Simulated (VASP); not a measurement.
# GaN (R3m) in VASP: further runs

The runs below take GaN through single point, with PBE.

All numbers are computed with VASP 6.6.1; they aren't measurements. Logs are shortened: lines on timing, memory, paths and dates and some standing lists are left out, and cuts for length are marked.

## (1) The cell of the first run

The structure is trigonal, space group R3m (No. 160). Conventional cell: a = 4.015 Å, b = 4.015 Å, c = 4.918 Å, α = 90.00°, β = 90.00°, γ = 120.00°. Ga (site symmetry 3m) has 1 N at 1.23 Å within 1.6 Å. N (site symmetry 3m) has 1 Ga at 1.23 Å within 1.6 Å.

## (2) Single point, PBE

File INCAR:

```
SYSTEM = GaN
  ALGO = Normal
  EDIFF = 1E-7
  ENCUT = 520
  GGA = PE
  ISIF = 2
  ISMEAR = 0
  LASPH = .True.
  LCHARG = .True.
  LELF = .True.
  LREAL = .False.
  LVHAR = .True.
  LWAVE = .False.
  NBANDS = 16
  NELM = 80
  PREC = Accurate
  SIGMA = 0.05
```

File KPOINTS:

```
k-points
0
Gamma
  12 12 12
  0 0 0
```

File POSCAR:

```
GaN
1.0
   -0.9464109504      1.8928219009      1.8928219009
    1.8928219009     -0.9464109504      1.8928219009
    1.8928219009      1.8928219009     -0.9464109504
Ga N
1 1
Direct
    0.0000000000      0.0000000000      0.0000000000
    0.7500000000      0.7500000000      0.7500000000
```

Potentials or basis: VASP PAW PBE potentials, release 64 (Ga_d, N).

Command:

```sh
$ cat potpaw_PBE.64/Ga_d/POTCAR potpaw_PBE.64/N/POTCAR > POTCAR
$ mpirun -np 1 vasp_std > vasp.out
```

OUTCAR:

```text
SYSTEM = GaN
   EDIFF = 1E-7
   ENCUT = 520
   GGA = PE
   ISIF = 2
   ISMEAR = 0
   LASPH = .True.
   LREAL = .False.
   NELM = 80
   PREC = Accurate

 ion  position               nearest neighbor table
   1  0.000  0.000  0.000-   2 1.23
   2  0.750  0.750  0.750-   1 1.23

  LATTYP: Found a simple cubic cell.
 ALAT       =     2.8392328513

  Lattice vectors:

 A1 = (  -0.9464109504,   1.8928219009,   1.8928219009)
 A2 = (   1.8928219009,  -0.9464109504,   1.8928219009)
 A3 = (   1.8928219009,   1.8928219009,  -0.9464109504)

Analysis of symmetry for initial positions (statically):
=====================================================================
 Subroutine PRICEL returns:
 Original cell was already a primitive cell.

 Routine SETGRP: Setting up the symmetry group for a
 simple cubic supercell.

 Subroutine GETGRP returns: Found  6 space group operations
 (whereof  6 operations were pure point group operations)
 out of a pool of 48 trial point group operations.

The static configuration has the point symmetry C_3v.

Analysis of symmetry for dynamics (positions and initial velocities):
=====================================================================
 Subroutine PRICEL returns:
 Original cell was already a primitive cell.

 Routine SETGRP: Setting up the symmetry group for a
 simple cubic supercell.

 Subroutine GETGRP returns: Found  6 space group operations
 (whereof  6 operations were pure point group operations)
 out of a pool of 48 trial point group operations.

The dynamic configuration has the point symmetry C_3v.

 Subroutine INISYM returns: Found  6 space group operations
 (whereof  6 operations are pure point group operations),
 and found     1 'primitive' translations

----------------------------------------------------------------------------------------

                                     Primitive cell

  volume of cell :      22.8877

  direct lattice vectors                    reciprocal lattice vectors
    -0.946410950  1.892821901  1.892821901    -0.117402605  0.234805210  0.234805210
     1.892821901 -0.946410950  1.892821901     0.234805210 -0.117402605  0.234805210
     1.892821901  1.892821901 -0.946410950     0.234805210  0.234805210 -0.117402605

  length of vectors
     2.839232851  2.839232851  2.839232851     0.352207815  0.352207815  0.352207815

  position of ions in fractional coordinates (direct lattice)
     0.000000000  0.000000000  0.000000000
     0.750000000  0.750000000  0.750000000

  ion indices of the primitive-cell ions
   primitive index   ion index
                 1           1
                 2           2

----------------------------------------------------------------------------------------

 KPOINTS: k-points

Automatic generation of k-mesh.
 Grid dimensions read from file:
 generate k-points for:   12   12   12

 Generating k-lattice:

  Cartesian coordinates                     Fractional coordinates (reciprocal lattice)
    -0.009783550  0.019567101  0.019567101     0.083333333  0.000000000  0.000000000
     0.019567101 -0.009783550  0.019567101     0.000000000  0.083333333  0.000000000
     0.019567101  0.019567101 -0.009783550     0.000000000  0.000000000  0.083333333

  Length of vectors
     0.029350651  0.029350651  0.029350651

  Shift w.r.t. Gamma in fractional coordinates (k-lattice)
     0.000000000  0.000000000  0.000000000

 Subroutine IBZKPT returns following result:
 ===========================================

 Found    189 irreducible k-points:

 Following reciprocal coordinates:
            Coordinates               Weight
  0.000000  0.000000  0.000000      1.000000
  0.083333 -0.000000 -0.000000      6.000000
  0.166667 -0.000000 -0.000000      6.000000
  0.250000  0.000000  0.000000      6.000000
  0.333333  0.000000  0.000000      6.000000
  0.416667  0.000000  0.000000      6.000000
[... 16 lines left out ...]
  0.333333  0.166667 -0.000000     12.000000
 -0.166667  0.333333  0.000000     12.000000
 [... further k-points ...]
   k-points           NKPTS =    189   k-points in BZ     NKDIM =    189   number of bands    NBANDS=     16
   number of dos      NEDOS =    301   number of ions     NIONS =      2
   total plane-waves  NPLWV =  13824
   dimension x,y,z NGX =    24 NGY =   24 NGZ =   24
   dimension x,y,z NGXF=    48 NGYF=   48 NGZF=   48
   ions per type =               1   1
   NGX,Y,Z   is equivalent  to a cutoff of  14.05, 14.05, 14.05 a.u.
   NGXF,Y,Z  is equivalent  to a cutoff of  28.11, 28.11, 28.11 a.u.
 SYSTEM =  GaN
   PREC   = accura    normal or accurate (medium, high low for compatibility)
   ISTART =      0    job   : 0-new  1-cont  2-samecut
   ICHARG =      2    charge: 1-file 2-atom 10-const
   ISPIN  =      1    spin polarized calculation?
   LNONCOLLINEAR =      F non collinear calculations
   LSORBIT =      F    spin-orbit coupling
   LASPH  =      T    aspherical Exc in radial PAW
   ENCUT  =  520.0 eV  38.22 Ry    6.18 a.u.   5.28  5.28  5.28*2*pi/ulx,y,z
   NELM   =     80;   NELMIN=  2; NELMDL= -5     # of ELM steps
   EDIFF  = 0.1E-06   stopping-criterion for ELM
   LREAL  =      F    real-space projection
   EDIFFG = 0.1E-05   stopping-criterion for IOM
   NSW    =      0    number of steps for IOM
   IBRION =     -1    ionic relax: 0-MD 1-quasi-New 2-CG
   NFREE  =      0    steps in history (QN), initial steepest desc. (CG)
   ISIF   =      2    stress and relaxation
   ISYM   =      2    0-nonsym 1-usesym 2-fastsym
   POTIM  = 0.5000    time-step for ionic-motion
   TEBEG  =    0.0;   TEEND  =   0.0 temperature during run
   PSTRESS=    0.0 pullay stress
   NELECT =      18.0000    total number of electrons
   NUPDOWN=      -1.0000    fix difference up-down
   EMIN   =  10.00;   EMAX   =-10.00  energy-range for DOS
   EFERMI =   0.00;   METHOD = LEGACY
   ISMEAR =     0;   SIGMA  =   0.05  broadening in eV -4-tet -1-fermi 0-gaus
   EFERMI_NEDOS =   21; number of points for ismear=-14 and -15
   IALGO  =     38    algorithm
   IMIX   =      4    mixing-type and parameters
     AMIX     =   0.40;   BMIX     =  1.00
     AMIX_MAG =   1.60;   BMIX_MAG =  1.00
  volume/ion in A,a.u.               =      11.44        77.23
  Fermi-wavevector in a.u.,A,eV,Ry     =   1.511117  2.855596 31.068543  2.283473
  Thomas-Fermi vector in A             =   2.621216
   LORBIT       =      0    0 simple, 1 ext, 2 COOP (PROOUT), +10 PAW based schemes
   GGA     = PE    functional components
   LHFCALC =     F    Hartree Fock is set to
   AEXX    =    0.0000 exact exchange contribution
   IVDW    =     0    specifies the selected vdW correction
   LEPSILON=     F    determine dielectric tensor
   LRPA    =     F    only Hartree local field effects (RPA)
 non-spin polarized calculation
 Gauss-broadening in eV      SIGMA  =   0.05
  energy-cutoff  :      520.00
  volume of cell :       22.89
 maximum number of plane-waves:       630
 NGX is ok and might be reduce to    24
   NGX = 11   NGY = 11   NGZ = 11

 number of electron      18.0000001 magnetization

 Free energy of the ion-electron system (eV)
  ---------------------------------------------------
  ext. energy  EPLUGINS =         0.00000000
  ---------------------------------------------------
  free energy    TOTEN  =         2.46285220 eV

  energy without entropy =        2.46326294  energy(sigma->0) =        2.46305757

 E-fermi :   5.8761     XC(G=0): -11.5381

 val. band max:        5.8252814835   @ k =   0.4167   0.3333   0.0000
 cond. band min:       5.8815214497   @ k =   0.0833  -0.0000  -0.0000
 fundamental gap:      0.0562399662
 Fermi energy:         5.8760681587

 k-point     1 :       0.0000    0.0000    0.0000
  band No.  band energies     occupation
      1     -14.4512      2.00000
      2     -10.6194      2.00000
      3     -10.6194      2.00000
      4      -9.1840      2.00000
      5      -9.1840      2.00000
      6      -8.5648      2.00000
[... 8 lines left out ...]
     15      23.6913      0.00000
     16      28.3279      0.00000

 k-point     2 :       0.0833   -0.0000   -0.0000
  band No.  band energies     occupation
      1     -14.4368      2.00000
      2     -10.6176      2.00000
      3     -10.6025      2.00000
      4      -9.1897      2.00000
      5      -9.1865      2.00000
      6      -8.4975      2.00000
[... 8 lines left out ...]
     15      23.4786      0.00000
     16      28.8180      0.00000

 k-point     3 :       0.1667   -0.0000   -0.0000
  band No.  band energies     occupation
      1     -14.3986      2.00000
      2     -10.6128      2.00000
      3     -10.5581      2.00000
      4      -9.2052      2.00000
      5      -9.1903      2.00000
      6      -8.2960      2.00000
[... 8 lines left out ...]
     15      23.0842      0.00000
     16      27.9646      0.00000

 k-point     4 :       0.2500    0.0000    0.0000
  band No.  band energies     occupation
      1     -14.3489      2.00000
      2     -10.6064      2.00000
      3     -10.5020      2.00000
      4      -9.2258      2.00000
      5      -9.1905      2.00000
      6      -7.9660      2.00000
[... 8 lines left out ...]
     15      23.1974      0.00000
     16      25.6445      0.00000

 k-point     5 :       0.3333    0.0000    0.0000
  band No.  band energies     occupation
      1     -14.3019      2.00000
      2     -10.6004      2.00000
      3     -10.4513      2.00000
      4      -9.2459      2.00000
      5      -9.1867      2.00000
      6      -7.5411      2.00000
[... 8 lines left out ...]
     15      23.6718      0.00000
     16      24.3277      0.00000

 k-point     6 :       0.4167    0.0000    0.0000
  band No.  band energies     occupation
      1     -14.2689      2.00000
      2     -10.5962      2.00000
      3     -10.4176      2.00000
      4      -9.2602      2.00000
      5      -9.1819      2.00000
      6      -7.1306      2.00000
[... 8 lines left out ...]
     15      22.2166      0.00000
     16      25.5174      0.00000
[... 267 lines left out ...]
 k-point    21 :       0.2500    0.1667   -0.0000
  band No.  band energies     occupation
      1     -14.3021      2.00000
      2     -10.5650      2.00000
      3     -10.4670      2.00000
      4      -9.2536      2.00000
      5      -9.1810      2.00000
      6      -7.7563      2.00000
[... 8 lines left out ...]
     15      24.2438      0.00000
     16      25.5180      0.00000

 k-point    22 :      -0.1667    0.2500    0.0000
  band No.  band energies     occupation
      1     -14.3287      2.00000
      2     -10.5837      2.00000
      3     -10.4628      2.00000
      4      -9.2427      2.00000
      5      -9.1962      2.00000
      6      -7.6389      2.00000
[... 8 lines left out ...]
     15      24.3277      0.00000
     16      25.8572      0.00000

 k-point    23 :       0.3333    0.1667   -0.0000
  band No.  band energies     occupation
      1     -14.2664      2.00000
      2     -10.5615      2.00000
      3     -10.4151      2.00000
      4      -9.2722      2.00000
      5      -9.1755      2.00000
      6      -7.3347      2.00000
[... 8 lines left out ...]
     15      23.8346      0.00000
     16      26.4349      0.00000

 k-point    24 :      -0.1667    0.3333    0.0000
  band No.  band energies     occupation
      1     -14.2895      2.00000
      2     -10.5769      2.00000
      3     -10.4113      2.00000
      4      -9.2626      2.00000
      5      -9.1879      2.00000
      6      -7.2215      2.00000
[... 8 lines left out ...]
     15      23.9456      0.00000
     16      26.4305      0.00000

 [... further k-points ...]
[... 5 lines left out ...]
  --------------------------------------------------------------------------------------
  -------------------------------------------------------------------------------------
  Total       28.6451074     28.6451074     28.6451074     28.1562326     28.1562326     28.1562326
  in kB     2005.2014160   2005.2014160   2005.2014160   1970.9794306   1970.9794306   1970.9794306
  external PRESSURE =    2005.2014160 kB  Pullay stress =       0.0000000 kB

 VOLUME and BASIS-vectors are now :
 -----------------------------------------------------------------------------
  energy-cutoff  :      520.00
  volume of cell :       22.89
      direct lattice vectors                 reciprocal lattice vectors
    -0.946410950  1.892821901  1.892821901    -0.117402605  0.234805210  0.234805210
     1.892821901 -0.946410950  1.892821901     0.234805210 -0.117402605  0.234805210
     1.892821901  1.892821901 -0.946410950     0.234805210  0.234805210 -0.117402605

 POSITION                                       TOTAL-FORCE (eV/Angst)
 -----------------------------------------------------------------------------------
      0.00000      0.00000      0.00000        37.841502     37.841502     37.841502
      2.12942      2.12942      2.12942       -37.841502    -37.841502    -37.841502
 -----------------------------------------------------------------------------------
    total drift:                                0.000103      0.000103      0.000104

  FREE ENERGIE OF THE ION-ELECTRON SYSTEM (eV)
  ---------------------------------------------------
  free  energy   TOTEN  =         2.4628521978 eV

  energy  without entropy=        2.4632629365  energy(sigma->0) =        2.46305757
```

It took 21 s on 1 thread of Intel Xeon 6975P-C (Granite Rapids), shared host; peak memory 0.19 GiB.

Results:

```yaml
Free_energy: 2.4629 eV
Pressure: 200.5 GPa
Largest_force: 65.543 eV/Å
Band_gap_on_the_k_mesh: zero (band 9 reaches 5.83 eV, above the bottom of band 10 at 5.58 eV)
```

Forces on the atoms (eV/Å):
```
Ga   37.842  37.842  37.842
N   -37.842 -37.842 -37.842
```

Stress tensor (GPa, compression positive):
```
200.52 197.10 197.10
197.10 200.52 197.10
197.10 197.10 200.52
```

Levels at points of the mesh, in eV from the Fermi level:
```csv
k point,band 5,band 6,band 7,band 8,band 9,band 10,band 11,band 12,band 13,band 14
"(0.00, 0.00, 0.00)",-15.06,-14.44,-1.20,-0.62,-0.62,-0.29,7.23,7.23,16.20,16.20
"(0.50, 0.00, 0.00)",-15.06,-12.82,-7.52,-0.27,-0.08,2.65,6.48,10.11,14.37,15.26
"(0.50, 0.50, 0.00)",-14.97,-11.48,-5.78,-5.10,-0.45,0.70,8.10,9.62,12.95,17.48
"(0.50, 0.50, 0.50)",-15.05,-10.32,-4.11,-4.11,-3.59,2.19,4.78,4.78,8.15,17.24
```

Caveat: forces of over 1 eV/Å act on the atoms, so gaps and moduli don't describe the material at rest.

## (3) Single point, PBE

File INCAR:

```
SYSTEM = GaN
PREC = Accurate
ENCUT = 520
EDIFF = 1E-7
ISMEAR = 0
SIGMA = 0.05
LREAL = .FALSE.
LASPH = .TRUE.
NELM = 60
ALGO = Normal
ISIF = 2
LWAVE = .FALSE.
LCHARG = .FALSE.
GGA = PE
NBANDS = 16
```

File KPOINTS:

```
regular mesh
0
G
  12 12 12
  0 0 0
```

File POSCAR:

```
GaN
1.0
    1.1924030783      2.9810076958      2.9810076958
    2.9810076958      1.1924030783      2.9810076958
    2.9810076958      2.9810076958      1.1924030783
Ga N
1 1
Direct
    0.0000000000      0.0000000000      0.0000000000
    0.7500000000      0.7500000000      0.7500000000
```

Potentials or basis: VASP PAW PBE potentials, release 64 (Ga_d, N).

Command:

```sh
$ cat potpaw_PBE.64/Ga_d/POTCAR potpaw_PBE.64/N/POTCAR > POTCAR
$ mpirun -np 1 vasp_std > vasp.out
```

It took 65 s on 1 thread of Intel Xeon 6975P-C (Granite Rapids), shared host; peak memory 0.24 GiB.

Results (log left out):

| Quantity | Value |
| --- | --- |
| Free energy | -7.0821 eV |
| Pressure | 70.1 GPa |
| Largest force | 2.901 eV/Å |
| Band gap on the k mesh | zero (band 9 reaches 7.08 eV, above the bottom of band 10 at 5.20 eV) |

Forces on the atoms (eV/Å):
```
Ga  -1.675 -1.675 -1.675
N    1.675  1.675  1.675
```

Stress tensor (GPa, compression positive):
```
 70.13 -31.08 -31.08
-31.08  70.13 -31.08
-31.08 -31.08  70.13
```

Levels at points of the mesh, in eV from the Fermi level:
```
           k point  band 6  band 7  band 8  band 9  band 10  band 11  band 12  band 13
(0.00, 0.00, 0.00)  -14.81   -6.83   -3.27    1.07     1.07    10.12    13.47    17.58
(0.50, 0.00, 0.00)  -12.43   -7.96   -3.06   -0.86     1.04     4.01     9.84    12.78
(0.50, 0.50, 0.00)  -12.44   -7.79   -3.64   -0.93     0.82     4.54    11.11    13.60
(0.50, 0.50, 0.50)  -14.81   -8.76    0.36    1.05     1.05     7.79    13.34    17.64
```

Caveat: forces of over 1 eV/Å act on the atoms, so gaps and moduli don't describe the material at rest.
